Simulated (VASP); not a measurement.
Wanted: the native input for a VASP 6.6.1 run.

```
Task                   : single point
Functional             : r2SCAN
Potentials or basis    : VASP PAW PBE potentials, release 64 (Si, S, Te)
Cutoff                 : 520 eV
k mesh                 : 12 × 12 × 1
Occupations            : fermi-dirac, width 0.02 eV
Spin                   : no spin polarisation
Dipole correction      : yes
Further INCAR settings : ALGO = Normal; EDIFF = 1e-06; NBANDS = 15
```

The system is SiTeS, a slab with vacuum.

```
Si S Te
1.0
     3.53927    0.00000    0.00000
    -1.76963    3.06509    0.00000
     0.00000    0.00000   29.44393
Si S Te
1 1 1
Direct
  0.00000 0.00000 0.31067
  0.33333 0.66667 0.35314
  0.66667 0.33333 0.25319
```

One way to write it, as run:

POSCAR

```
SiTeS
1.0
    3.5392659133      0.0000000000      0.0000000000
   -1.7696329567      3.0650941917      0.0000000000
    0.0000000000      0.0000000000     29.4439324216
Si S Te
1 1 1
Direct
    0.0000000000      0.0000000000      0.3106656085
    0.3333333333      0.6666666667      0.3531370916
    0.6666666667      0.3333333333      0.2531943780
```

INCAR.step1

```
ALGO = Normal
DIPOL = 0.5 0.5 0.306
EDIFF = 1E-4
ENCUT = 520
GGA = PE
IDIPOL = 3
ISMEAR = -1
LASPH = True
LCHARG = False
LDIPOL = True
LREAL = False
LWAVE = True
NBANDS = 15
NELM = 80
PREC = Accurate
SIGMA = 0.02
```

INCAR.step2

```
ALGO = Normal
DIPOL = 0.5 0.5 0.306
EDIFF = 1E-6
ENCUT = 520
IDIPOL = 3
ISIF = 2
ISMEAR = -1
ISTART = 1
LASPH = True
LCHARG = False
LDIPOL = True
LMIXTAU = True
LREAL = False
LWAVE = False
METAGGA = R2SCAN
NBANDS = 15
NELM = 80
PREC = Accurate
SIGMA = 0.02
```

KPOINTS

```
k-points
0
Gamma
  12 12 1
```

Potentials or basis: VASP PAW PBE potentials, release 64 (Si, S, Te).

The run is started by

```console
$ cat potpaw_PBE.64/Si/POTCAR potpaw_PBE.64/S/POTCAR potpaw_PBE.64/Te/POTCAR > POTCAR
$ cp INCAR.step1 INCAR
$ mpirun -np 1 vasp_std > vasp.out
$ cp INCAR.step2 INCAR
$ mpirun -np 1 vasp_std > vasp.out
```

Results of the run:

```
Largest force          : 0.033 eV/Å
Band gap on the k mesh : zero (bands 8 and 9 overlap by 0.73 eV)
```

Caveat: the PAW data sets were made with another functional, which shifts forces and pressure a little; spin-orbit coupling is left out, which moves the levels of the heavy elements.

Wall time 12 min on 1 thread of Intel(R) Xeon(R) Platinum 8375C CPU @ 2.90GHz (Ice Lake), on a shared host, peak memory 0.51 GiB.
